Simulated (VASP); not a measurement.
Input of a VASP 6.6.1 run:

Contents of INCAR:

```
SYSTEM = In3Sb2
PREC = Accurate ; ENCUT = 500
EDIFF = 1E-7 ; ISMEAR = 0
SIGMA = 0.1 ; LREAL = .FALSE.
LASPH = .TRUE. ; NELM = 120
ALGO = Normal ; ISIF = 3
LWAVE = .FALSE. ; LCHARG = .FALSE.
GGA = PE ; IBRION = 2
NSW = 90 ; EDIFFG = -0.04
GGA_COMPAT = .FALSE. ; NELMIN = 4
```

Contents of KPOINTS:

```
Automatic mesh
0
G
  4 4 4
  0 0 0
```

POSCAR

```
In3Sb2
1.0
    6.6539101255      0.0000000000      0.0000000000
    0.0000000000      6.6539101255      0.0000000000
    0.0000000000      0.0000000000      6.6539101255
In Sb
6 4
Direct
    0.0000000000      0.5000000000      0.5000000000
    0.0000000000      0.5000000000      0.0000000000
    0.5000000000      0.0000000000      0.5000000000
    0.0000000000      0.0000000000      0.5000000000
    0.5000000000      0.0000000000      0.0000000000
    0.5000000000      0.5000000000      0.0000000000
    0.2500000000      0.2500000000      0.2500000000
    0.2500000000      0.7500000000      0.7500000000
    0.7500000000      0.7500000000      0.2500000000
    0.7500000000      0.2500000000      0.7500000000
```

Potentials or basis: VASP PAW PBE potentials, release 64 (In_d, Sb).

Launch:

```bash
$ cat potpaw_PBE.64/In_d/POTCAR potpaw_PBE.64/Sb/POTCAR > POTCAR
$ mpirun -np 1 vasp_std > vasp.out
```

Task: Estimate the space group after relaxing (to 0.1 Å).

Result: Pn-3m (No. 224).

Task: Predict the relaxed volume.

Result: 36.05 Å³/atom.

Task: What does it give for the relaxed cell?

Result: a = 7.117 Å, b = 7.117 Å, c = 7.117 Å, α = 90.00°, β = 90.00°, γ = 90.00°.

Step by step:
| step | energy change (eV) | largest force (eV/Å) | pressure (GPa) | volume (Å³) |
| --- | --- | --- | --- | --- |
| 1 | 0.0000 | 0.0000 | 10.57 | 294.60 |
| 2 | -1.6728 | 0.0000 | -1.70 | 385.48 |
| 3 | -1.8085 | 0.0000 | 0.09 | 360.45 |

Caveat: the volume moved by over 15 % at a fixed basis, so the end points are rough.

Timing: the PBE cell relaxation behind this (10 atoms in its input) took 12 min on one MPI rank of virtual AMD Turin. The host was shared with other jobs.
